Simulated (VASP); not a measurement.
# AlAs in VASP: further runs

AlAs is run at these levels: PBE+D3(BJ); tasks: single point.

Program: VASP 6.6.1. These are calculated values, not measurements. Logs are shortened: lines on timing, memory, paths and dates and some standing lists are left out, and cuts for length are marked.

### Step 1. The cell of the first run

The cell holds a slab with vacuum, 4 atoms: a = 4.038 Å, b = 4.038 Å, c = 18.417 Å, α = 90.00°, β = 90.00°, γ = 120.00°.

### Step 2. Single point, PBE+D3(BJ) (layers slid over each other)

INCAR

```
SYSTEM = AlAs
  PREC = Accurate
  ENCUT = 400
  EDIFF = 1E-6
  ISMEAR = 0
  SIGMA = 0.05
  LREAL = .False.
  LASPH = .True.
  NELM = 120
  ALGO = Normal
  ISIF = 2
  LWAVE = .False.
  LCHARG = .False.
  LDIPOL = .True.
  IDIPOL = 3
  DIPOL = 0.5 0.5 0.380
  GGA = PE
  IVDW = 12
  NBANDS = 16
  GGA_COMPAT = .False.
  NELMDL = -8
```

KPOINTS

```
regular mesh
0
Gamma
  9 9 1
  0 0 0
```

POSCAR

```
AlAs
1.0
    4.0381638309      0.0000000000      0.0000000000
   -2.0190819154      3.4971524622      0.0000000000
    0.0000000000      0.0000000000     18.4172773539
Al As
2 2
Direct
    0.3333333333      0.6666666667      0.2692384212
    0.5555555556      0.4444444444      0.5151292002
    0.6666666667      0.3333333333      0.2443357894
    0.8888888889      0.1111111111      0.4902265684
```

Potentials or basis: VASP PAW PBE potentials, release 64 (Al, As).

Run with:

```bash
> cat potpaw_PBE.64/Al/POTCAR potpaw_PBE.64/As/POTCAR > POTCAR
> mpirun -np 1 vasp_std > vasp.out
```

OUTCAR:

```text
SYSTEM = AlAs
   PREC = Accurate
   ENCUT = 400
   EDIFF = 1E-6
   ISMEAR = 0
   LREAL = .False.
   LASPH = .True.
   NELM = 120
   ISIF = 2
   GGA = PE
   IVDW = 12
   NELMDL = -8
 IVDW          = 12

 ion  position               nearest neighbor table
   1  0.333  0.667  0.269-   3 2.38   3 2.38   3 2.38
   2  0.556  0.444  0.515-   4 2.38   4 2.38   4 2.38
   3  0.667  0.333  0.244-   1 2.38   1 2.38   1 2.38
   4  0.889  0.111  0.490-   2 2.38   2 2.38   2 2.38

  LATTYP: Found a hexagonal cell.
 ALAT       =     4.0381638309
 C/A-ratio  =     4.5608048918

  Lattice vectors:

 A1 = (   4.0381638309,   0.0000000000,   0.0000000000)
 A2 = (  -2.0190819154,   3.4971524622,   0.0000000000)
 A3 = (   0.0000000000,   0.0000000000,  18.4172773539)

Analysis of symmetry for initial positions (statically):
=====================================================================
 Subroutine PRICEL returns:
 Original cell was already a primitive cell.

 Routine SETGRP: Setting up the symmetry group for a
 hexagonal supercell.

 Subroutine GETGRP returns: Found  2 space group operations
 (whereof  2 operations were pure point group operations)
 out of a pool of 24 trial point group operations.

The static configuration has the point symmetry C_1h.

Analysis of symmetry for dynamics (positions and initial velocities):
=====================================================================
 Subroutine PRICEL returns:
 Original cell was already a primitive cell.

 Routine SETGRP: Setting up the symmetry group for a
 hexagonal supercell.

 Subroutine GETGRP returns: Found  2 space group operations
 (whereof  2 operations were pure point group operations)
 out of a pool of 24 trial point group operations.

The dynamic configuration has the point symmetry C_1h.

 Subroutine INISYM returns: Found  2 space group operations
 (whereof  2 operations are pure point group operations),
 and found     1 'primitive' translations

----------------------------------------------------------------------------------------

                                     Primitive cell

  volume of cell :     260.0902

  direct lattice vectors                    reciprocal lattice vectors
     4.038163831  0.000000000  0.000000000     0.247637303  0.142973464  0.000000000
    -2.019081915  3.497152462  0.000000000     0.000000000  0.285946927  0.000000000
[... 94 lines left out ...]
   ISIF   =      2    stress and relaxation
   ISYM   =      2    0-nonsym 1-usesym 2-fastsym
   POTIM  = 0.5000    time-step for ionic-motion
   TEBEG  =    0.0;   TEEND  =   0.0 temperature during run
   PSTRESS=    0.0 pullay stress
   NELECT =      16.0000    total number of electrons
   NUPDOWN=      -1.0000    fix difference up-down
   EMIN   =  10.00;   EMAX   =-10.00  energy-range for DOS
   EFERMI =   0.00;   METHOD = LEGACY
   ISMEAR =     0;   SIGMA  =   0.05  broadening in eV -4-tet -1-fermi 0-gaus
   EFERMI_NEDOS =   21; number of points for ismear=-14 and -15
   IALGO  =     38    algorithm
   IMIX   =      4    mixing-type and parameters
     AMIX     =   0.40;   BMIX     =  1.00
     AMIX_MAG =   1.60;   BMIX_MAG =  1.00
  volume/ion in A,a.u.               =      65.02       438.79
  Fermi-wavevector in a.u.,A,eV,Ry     =   0.646259  1.221253  5.682489  0.417651
  Thomas-Fermi vector in A             =   1.714184
   LORBIT       =      0    0 simple, 1 ext, 2 COOP (PROOUT), +10 PAW based schemes
   GGA     = PE    functional components
   LHFCALC =     F    Hartree Fock is set to
   AEXX    =    0.0000 exact exchange contribution
   IVDW    =    12    specifies the selected vdW correction
   LEPSILON=     F    determine dielectric tensor
   LRPA    =     F    only Hartree local field effects (RPA)
 non-spin polarized calculation
 Gauss-broadening in eV      SIGMA  =   0.05
  energy-cutoff  :      400.00
  volume of cell :      260.09
 maximum number of plane-waves:      4789
   NGX = 13   NGY = 13   NGZ = 61

 number of electron      15.9999999 magnetization

 dipolmoment           0.000000      0.000000     -0.121652 electrons x Angstroem

 Free energy of the ion-electron system (eV)
  ---------------------------------------------------
  ext. energy  EPLUGINS =         0.00000000
  ---------------------------------------------------
  free energy    TOTEN  =       -16.77695208 eV

  energy without entropy =      -16.77695208  energy(sigma->0) =      -16.77695208

 E-fermi :  -1.4307     XC(G=0):  -4.1319

 val. band max:       -1.7024545796   @ k =   0.3333   0.3333   0.0000
 cond. band min:      -0.6501835305   @ k =   0.0000   0.0000   0.0000
 fundamental gap:      1.0522710491
 Fermi energy:        -1.4307437155

 k-point     1 :       0.0000    0.0000    0.0000
  band No.  band energies     occupation
      1     -13.3257      2.00000
      2     -12.5696      2.00000
      3      -4.6744      2.00000
      4      -3.6188      2.00000
      5      -2.9793      2.00000
      6      -2.9742      2.00000
[... 433 lines left out ...]
      3      -7.3403      2.00000
      4      -6.5925      2.00000
      5      -5.2838      2.00000
      6      -4.5258      2.00000
[... 8 lines left out ...]
     15       4.2771      0.00000
     16       4.8281      0.00000

 [... further k-points ...]

------------------------ aborting loop because EDIFF is reached ----------------------------------------

 vacuum level on the upper side and lower side of the slab       (xc-potential included)        -0.763         0.742

 Edisp (eV)   -0.67747

 E8    (eV) :    -0.3028

  FORCE on cell =-STRESS in cart. coord.  units (eV):
  Direction    XX          YY          ZZ          XY          YZ          ZX
  --------------------------------------------------------------------------------------
  -------------------------------------------------------------------------------------
  Total       0.05034    -0.00715    -0.55188    -0.04979    -0.05558     0.09627
  in kB       0.31007    -0.04406    -3.39962    -0.30669    -0.34239     0.59303
  external pressure =       -1.04 kB  Pullay stress =        0.00 kB

 VOLUME and BASIS-vectors are now :
 -----------------------------------------------------------------------------
  energy-cutoff  :      400.00
  volume of cell :      260.09
      direct lattice vectors                 reciprocal lattice vectors
     4.038163831  0.000000000  0.000000000     0.247637303  0.142973464  0.000000000
    -2.019081915  3.497152462  0.000000000     0.000000000  0.285946927  0.000000000
     0.000000000  0.000000000 18.417277354     0.000000000  0.000000000  0.054296842

 POSITION                                       TOTAL-FORCE (eV/Angst)
 -----------------------------------------------------------------------------------
     -0.00000      2.33143      4.95864         0.012442     -0.007183      0.095769
      1.34605      1.55429      9.48728         0.000315     -0.000182     -0.042883
      2.01908      1.16572      4.50000        -0.032350      0.018677      0.027240
      3.36514      0.38857      9.02864         0.019593     -0.011312     -0.080125
 -----------------------------------------------------------------------------------
    total drift:                                0.000070     -0.000040      0.000076

  FREE ENERGIE OF THE ION-ELECTRON SYSTEM (eV)
  ---------------------------------------------------
  free  energy   TOTEN  =       -17.4544227176 eV

  energy  without entropy=      -17.4544227176  energy(sigma->0) =      -17.45442272

 vacuum level on the upper side and lower side of the slab         2.342         3.900
```

It took 2.4 min on 1 thread of Intel Xeon 8481C, shared host; peak memory 0.32 GiB.

Results:

- Free energy: -17.4544 eV
- Largest force: 0.097 eV/Å
- Band gap on the k mesh: 1.05 eV (least direct gap 1.37 eV)
- Dispersion energy per atom: -0.169 eV

Forces in eV/Å, atoms in the order of the input:
```
Al   0.012 -0.007  0.096
Al   0.000  0.000 -0.043
As  -0.032  0.019  0.027
As   0.020 -0.011 -0.080
```

Caveat: the cell differs from its parent crystal (layers slid over each other).

### Step 3. Single point, PBE+D3(BJ) (layers slid over each other)

INCAR

```
PREC = Accurate
ENCUT = 400
EDIFF = 1E-6
ISMEAR = 0
SIGMA = 0.05
LREAL = F
LASPH = T
NELM = 120
ALGO = Normal
ISIF = 2
LWAVE = F
LCHARG = F
LDIPOL = T
IDIPOL = 3
DIPOL = 0.5 0.5 0.407
GGA = PE
IVDW = 12
NBANDS = 16
GGA_COMPAT = F
NELMDL = -8
```

KPOINTS

```
regular mesh
0
Gamma
  9 9 1
```

POSCAR

```
AlAs
1.0
    4.0381638309      0.0000000000      0.0000000000
   -2.0190819154      3.4971524622      0.0000000000
    0.0000000000      0.0000000000     18.4172773539
Al As
2 2
Direct
    0.3333333333      0.6666666667      0.2692384212
    0.8888888889      0.1111111111      0.5694260423
    0.6666666667      0.3333333333      0.2443357894
    1.2222222222     -0.2222222222      0.5445234105
```

Potentials or basis: VASP PAW PBE potentials, release 64 (Al, As).

Run with:

```bash
> cat potpaw_PBE.64/Al/POTCAR potpaw_PBE.64/As/POTCAR > POTCAR
> mpirun -np 1 vasp_std > vasp.out
```

It took 100 s on 1 thread of Intel Xeon 8481C, shared host; peak memory 0.32 GiB.

The run converged. Its results:

```
Free energy                : -17.3654 eV
Largest force              : 0.047 eV/Å
Band gap on the k mesh     : 0.96 eV (least direct gap 1.30 eV)
Dispersion energy per atom : -0.150 eV
```

Forces on the atoms (eV/Å):
```
Al  -0.002  0.001  0.047
Al  -0.002  0.001 -0.020
As   0.000  0.000  0.019
As   0.004 -0.003 -0.046
```

Levels at points of the mesh, in eV from the valence-band top:
```
           k point  band 5  band 6  band 7  band 8  band 9  band 10  band 11  band 12
(0.00, 0.00, 0.00)   -1.37   -1.37   -0.53   -0.53    0.96     1.82     2.88     3.94
```

Caveat: the cell differs from its parent crystal (layers slid over each other).

(Part 1 of 2 ends here.)
